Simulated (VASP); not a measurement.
# Ti (Immm) in VASP: single point with r2SCAN

Aim: the single point of Ti with r2SCAN.

Program: VASP 6.6.1. These are calculated values, not measurements. Logs are shortened: lines on timing, memory, paths and dates and some standing lists are left out, and cuts for length are marked.

**1. The cell of the first run**

The structure is orthorhombic, space group Immm (No. 71). The conventional cell has a = 2.732 Å, b = 2.950 Å, c = 4.172 Å, α = 90.00°, β = 90.00°, γ = 90.00°. Within 3.6 Å of Ti (site symmetry mmm) lie 12 Ti at 2.73 to 2.95 Å.

**2. Single point, r2SCAN (uniaxial strain along a: -6.0 %)**

File POSCAR:

```
Ti
1.0
    1.9318425177      1.9318425177      0.0000000000
   -2.0859788888      2.0859788888      0.0000000000
    0.0000000000      0.0000000000      4.1719577775
Ti
2
Direct
    0.0000000000      0.0000000000      0.0000000000
    0.5000000000      0.5000000000      0.5000000000
```

File INCAR.step1:

```
  PREC = Accurate
  ENCUT = 520
  ISMEAR = 0
  SIGMA = 0.1
  LREAL = F
  LASPH = T
  NELM = 100
  NBANDS = 19
  GGA = PE
  ALGO = Normal
  EDIFF = 1E-4
  LWAVE = T
  LCHARG = F
```

File INCAR.step2:

```
  PREC = Accurate
  ENCUT = 520
  EDIFF = 1E-6
  ISMEAR = 0
  SIGMA = 0.1
  LREAL = F
  LASPH = T
  NELM = 100
  ALGO = Normal
  ISIF = 2
  LWAVE = F
  LCHARG = F
  METAGGA = R2SCAN
  LMIXTAU = T
  NBANDS = 19
  ISTART = 1
```

File KPOINTS:

```
regular mesh
0
Gamma
  18 18 12
```

Potentials or basis: VASP PAW PBE potentials, release 64 (Ti_sv).

Command:

```console
$ cat potpaw_PBE.64/Ti_sv/POTCAR > POTCAR
$ cp INCAR.step1 INCAR
$ mpirun -np 1 vasp_std > vasp.out
$ cp INCAR.step2 INCAR
$ mpirun -np 1 vasp_std > vasp.out
```

OUTCAR:

```text
PREC = Accurate
   ENCUT = 520
   EDIFF = 1E-6
   ISMEAR = 0
   LREAL = F
   LASPH = T
   NELM = 100
   ISIF = 2
   METAGGA = R2SCAN
   ISTART = 1

 ion  position               nearest neighbor table
   1  0.000  0.000  0.000-   2 2.90   2 2.90   2 2.90   2 2.90   2 2.90   2 2.90   2 2.90   2 2.90

   2  0.500  0.500  0.500-   1 2.90   1 2.90   1 2.90   1 2.90   1 2.90   1 2.90   1 2.90   1 2.90

  LATTYP: Found a simple orthorhombic cell.
 ALAT       =     2.7320378889
 B/A-ratio  =     1.0797872340
 C/A-ratio  =     1.5270497508

  Lattice vectors:

 A1 = (   1.9318425177,   1.9318425177,   0.0000000000)
 A2 = (  -2.0859788888,   2.0859788888,   0.0000000000)
 A3 = (   0.0000000000,   0.0000000000,   4.1719577775)

Analysis of symmetry for initial positions (statically):
=====================================================================
 Subroutine PRICEL returns following result:

  LATTYP: Found a body centered orthorhombic cell.
 ALAT       =     2.7320378889
 B/A-ratio  =     1.0797872340
 C/A-ratio  =     1.5270497508

  Lattice vectors:

 A1 = (   0.0770681855,  -2.0089107033,  -2.0859788888)
 A2 = (  -0.0770681855,   2.0089107033,  -2.0859788887)
 A3 = (   2.0089107033,  -0.0770681855,   2.0859788888)

   2 primitive cells build up your supercell.

 Routine SETGRP: Setting up the symmetry group for a
 simple orthorhombic supercell.

 Subroutine GETGRP returns: Found  8 space group operations
 (whereof  8 operations were pure point group operations)
 out of a pool of  8 trial point group operations.

The static configuration has the point symmetry D_2h.

Analysis of symmetry for dynamics (positions and initial velocities):
=====================================================================
 Subroutine PRICEL returns following result:

  LATTYP: Found a body centered orthorhombic cell.
 ALAT       =     2.7320378889
 B/A-ratio  =     1.0797872340
 C/A-ratio  =     1.5270497508

  Lattice vectors:

 A1 = (   0.0770681855,  -2.0089107033,  -2.0859788888)
 A2 = (  -0.0770681855,   2.0089107033,  -2.0859788887)
 A3 = (   2.0089107033,  -0.0770681855,   2.0859788888)

   2 primitive cells build up your supercell.

 Routine SETGRP: Setting up the symmetry group for a
 simple orthorhombic supercell.

 Subroutine GETGRP returns: Found  8 space group operations
 (whereof  8 operations were pure point group operations)
 out of a pool of  8 trial point group operations.

The dynamic configuration has the point symmetry D_2h.

 Subroutine INISYM returns: Found  8 space group operations
 (whereof  8 operations are pure point group operations),
 and found     2 'primitive' translations

----------------------------------------------------------------------------------------

                                     Primitive cell

  volume of cell :      16.8121

  direct lattice vectors                    reciprocal lattice vectors
     0.077068186 -2.008910703 -2.085978889     0.239695619 -0.239695619 -0.239695619
    -0.077068186  2.008910703 -2.085978889     0.258820269  0.258820269 -0.239695619
     2.008910703 -0.077068186  2.085978889     0.498515887  0.019124650  0.000000000

  length of vectors
     2.897062244  2.897062244  2.897062244     0.415164990  0.437526974  0.498882594

  position of ions in fractional coordinates (direct lattice)
     0.000000000  0.000000000  0.000000000

  ion indices of the primitive-cell ions
   primitive index   ion index
                 1           1

----------------------------------------------------------------------------------------

 KPOINTS: regular mesh

Automatic generation of k-mesh.
 Grid dimensions read from file:
 generate k-points for:   18   18   12

 Generating k-lattice:

  Cartesian coordinates                     Fractional coordinates (reciprocal lattice)
     0.014378904  0.014378904  0.000000000     0.055555556  0.000000000  0.000000000
    -0.013316423  0.013316423  0.000000000     0.000000000  0.055555556  0.000000000
     0.000000000  0.000000000  0.019974635     0.000000000  0.000000000  0.083333333

  Length of vectors
     0.020334841  0.018832266  0.019974635

  Shift w.r.t. Gamma in fractional coordinates (k-lattice)
     0.000000000  0.000000000  0.000000000

 Subroutine IBZKPT returns following result:
 ===========================================

 Found    700 irreducible k-points:

 Following reciprocal coordinates:
            Coordinates               Weight
  0.000000  0.000000  0.000000      1.000000
  0.055556  0.000000  0.000000      2.000000
  0.111111  0.000000  0.000000      2.000000
  0.166667  0.000000  0.000000      2.000000
  0.222222  0.000000  0.000000      2.000000
  0.277778  0.000000  0.000000      2.000000
[... 16 lines left out ...]
  0.111111  0.111111  0.000000      4.000000
  0.166667  0.111111  0.000000      4.000000
 [... further k-points ...]
   k-points           NKPTS =    700   k-points in BZ     NKDIM =    700   number of bands    NBANDS=     19
   number of dos      NEDOS =    301   number of ions     NIONS =      2
   total plane-waves  NPLWV =  15360
   dimension x,y,z NGX =    20 NGY =   24 NGZ =   32
   dimension x,y,z NGXF=    40 NGYF=   48 NGZF=   64
   ions per type =               2
   NGX,Y,Z   is equivalent  to a cutoff of  12.17, 13.53, 12.75 a.u.
   NGXF,Y,Z  is equivalent  to a cutoff of  24.34, 27.05, 25.50 a.u.
 SYSTEM =  unknown system
   PREC   = accura    normal or accurate (medium, high low for compatibility)
   ISTART =      1    job   : 0-new  1-cont  2-samecut
   ICHARG =      0    charge: 1-file 2-atom 10-const
   ISPIN  =      1    spin polarized calculation?
   LNONCOLLINEAR =      F non collinear calculations
   LSORBIT =      F    spin-orbit coupling
   LASPH  =      T    aspherical Exc in radial PAW
   ENCUT  =  520.0 eV  38.22 Ry    6.18 a.u.   5.08  5.49  7.76*2*pi/ulx,y,z
   NELM   =    100;   NELMIN=  2; NELMDL=  0     # of ELM steps
   EDIFF  = 0.1E-05   stopping-criterion for ELM
   LREAL  =      F    real-space projection
   EDIFFG = 0.1E-04   stopping-criterion for IOM
   NSW    =      0    number of steps for IOM
   IBRION =     -1    ionic relax: 0-MD 1-quasi-New 2-CG
   NFREE  =      0    steps in history (QN), initial steepest desc. (CG)
   ISIF   =      2    stress and relaxation
   ISYM   =      2    0-nonsym 1-usesym 2-fastsym
   POTIM  = 0.5000    time-step for ionic-motion
   TEBEG  =    0.0;   TEEND  =   0.0 temperature during run
   PSTRESS=    0.0 pullay stress
   NELECT =      24.0000    total number of electrons
   NUPDOWN=      -1.0000    fix difference up-down
   EMIN   =  10.00;   EMAX   =-10.00  energy-range for DOS
   EFERMI =   0.00;   METHOD = LEGACY
   ISMEAR =     0;   SIGMA  =   0.10  broadening in eV -4-tet -1-fermi 0-gaus
   EFERMI_NEDOS =   21; number of points for ismear=-14 and -15
   IALGO  =     38    algorithm
   IMIX   =      4    mixing-type and parameters
     AMIX     =   0.40;   BMIX     =  1.00
     AMIX_MAG =   1.60;   BMIX_MAG =  1.00
  volume/ion in A,a.u.               =      16.81       113.45
  Fermi-wavevector in a.u.,A,eV,Ry     =   1.463058  2.764778 29.123778  2.140537
  Thomas-Fermi vector in A             =   2.579197
   LORBIT       =      0    0 simple, 1 ext, 2 COOP (PROOUT), +10 PAW based schemes
   METAGGA = R2SCAN    functional components
   LHFCALC =     F    Hartree Fock is set to
   AEXX    =    0.0000 exact exchange contribution
   IVDW    =     0    specifies the selected vdW correction
   LEPSILON=     F    determine dielectric tensor
   LRPA    =     F    only Hartree local field effects (RPA)
 non-spin polarized calculation
 Gauss-broadening in eV      SIGMA  =   0.10
  energy-cutoff  :      520.00
  volume of cell :       33.62
 maximum number of plane-waves:       920
   NGX = 11   NGY = 11   NGZ = 15

 number of electron      24.0000005 magnetization

 Free energy of the ion-electron system (eV)
  ---------------------------------------------------
  ext. energy  EPLUGINS =         0.00000000
  ---------------------------------------------------
  free energy    TOTEN  =       -25.70568738 eV

  energy without entropy =      -25.69064313  energy(sigma->0) =      -25.69816526

 E-fermi :   8.5979     XC(G=0): -12.5755

 val. band max:        8.5976183852   @ k =   0.0556   0.4444   0.1667
 cond. band min:       8.6018073590   @ k =   0.3889   0.5000   0.4167
 fundamental gap:      0.0041889737
 Fermi energy:         8.5979451855

 k-point     1 :       0.0000    0.0000    0.0000
  band No.  band energies     occupation
      1     -50.3970      2.00000
      2     -50.2181      2.00000
      3     -25.8738      2.00000
      4     -25.4704      2.00000
      5     -25.3057      2.00000
      6     -25.2026      2.00000
[... 11 lines left out ...]
     18      12.6650      0.00000
     19      12.8137      0.00000

 k-point     2 :       0.0556    0.0000    0.0000
  band No.  band energies     occupation
      1     -50.3932      2.00000
      2     -50.2168      2.00000
      3     -25.8663      2.00000
      4     -25.4665      2.00000
      5     -25.3241      2.00000
      6     -25.2027      2.00000
[... 11 lines left out ...]
     18      12.5611      0.00000
     19      12.7921      0.00000

 k-point     3 :       0.1111    0.0000    0.0000
  band No.  band energies     occupation
      1     -50.3818      2.00000
      2     -50.2133      2.00000
      3     -25.8441      2.00000
      4     -25.4551      2.00000
      5     -25.3767      2.00000
      6     -25.2033      2.00000
[... 11 lines left out ...]
     18      12.2810      0.00000
     19      12.7270      0.00000

 k-point     4 :       0.1667    0.0000    0.0000
  band No.  band energies     occupation
      1     -50.3639      2.00000
      2     -50.2084      2.00000
      3     -25.8085      2.00000
      4     -25.4561      2.00000
      5     -25.4370      2.00000
      6     -25.2775      2.00000
[... 407 lines left out ...]
     18      12.3592      0.00000
     19      12.7909      0.00000

 k-point    23 :       0.1111    0.1111    0.0000
  band No.  band energies     occupation
      1     -50.3725      2.00000
      2     -50.2141      2.00000
      3     -25.8203      2.00000
      4     -25.4908      2.00000
      5     -25.3637      2.00000
      6     -25.2611      2.00000
[... 11 lines left out ...]
     18      12.0800      0.00000
     19      12.8056      0.00000

 k-point    24 :       0.1667    0.1111    0.0000
  band No.  band energies     occupation
      1     -50.3550      2.00000
      2     -50.2088      2.00000
      3     -25.7861      2.00000
      4     -25.4918      2.00000
      5     -25.4244      2.00000
      6     -25.3076      2.00000
[... 11 lines left out ...]
     18      11.7075      0.00000
     19      12.7445      0.00000

 [... further k-points ...]

------------------------ aborting loop because EDIFF is reached ----------------------------------------

  FORCE on cell =-STRESS in cart. coord.  units (eV):
  Direction    XX          YY          ZZ          XY          YZ          ZX
  --------------------------------------------------------------------------------------
  -------------------------------------------------------------------------------------
  Total        0.9351687      0.9351687      0.7329661      1.0861676      0.0000000      0.0000000
  in kB       44.5603916     44.5603916     34.9255225     51.7554250      0.0000000      0.0000000
  external PRESSURE =      41.3487686 kB  Pullay stress =       0.0000000 kB

 VOLUME and BASIS-vectors are now :
 -----------------------------------------------------------------------------
  energy-cutoff  :      520.00
  volume of cell :       33.62
      direct lattice vectors                 reciprocal lattice vectors
     1.931842518  1.931842518  0.000000000     0.258820269  0.258820269  0.000000000
    -2.085978889  2.085978889  0.000000000    -0.239695619  0.239695619  0.000000000
     0.000000000  0.000000000  4.171957778     0.000000000  0.000000000  0.239695619

 POSITION                                       TOTAL-FORCE (eV/Angst)
 -----------------------------------------------------------------------------------
      0.00000      0.00000      0.00000        -0.000000      0.000000      0.000000
     -0.07707      2.00891      2.08598         0.000000     -0.000000     -0.000000
 -----------------------------------------------------------------------------------
    total drift:                               -0.000000      0.000000      0.000000

  FREE ENERGIE OF THE ION-ELECTRON SYSTEM (eV)
  ---------------------------------------------------
  free  energy   TOTEN  =       -25.7056873838 eV

  energy  without entropy=      -25.6906431334  energy(sigma->0) =      -25.69816526
```

Wall time 21 min (1 thread of Intel Xeon 8259CL, shared host); peak memory 0.44 GiB.

Results:

```yaml
Free_energy: -25.7057 eV
Pressure: 4.1 GPa
Band_gap_on_the_k_mesh: zero (bands 12 and 13 overlap by 1.50 eV)
```

Caveat: the cell differs from its parent crystal (uniaxial strain along a: -6.0 %); the cell stands under pressure; the PAW data sets were made with another functional, which shifts forces and pressure a little.
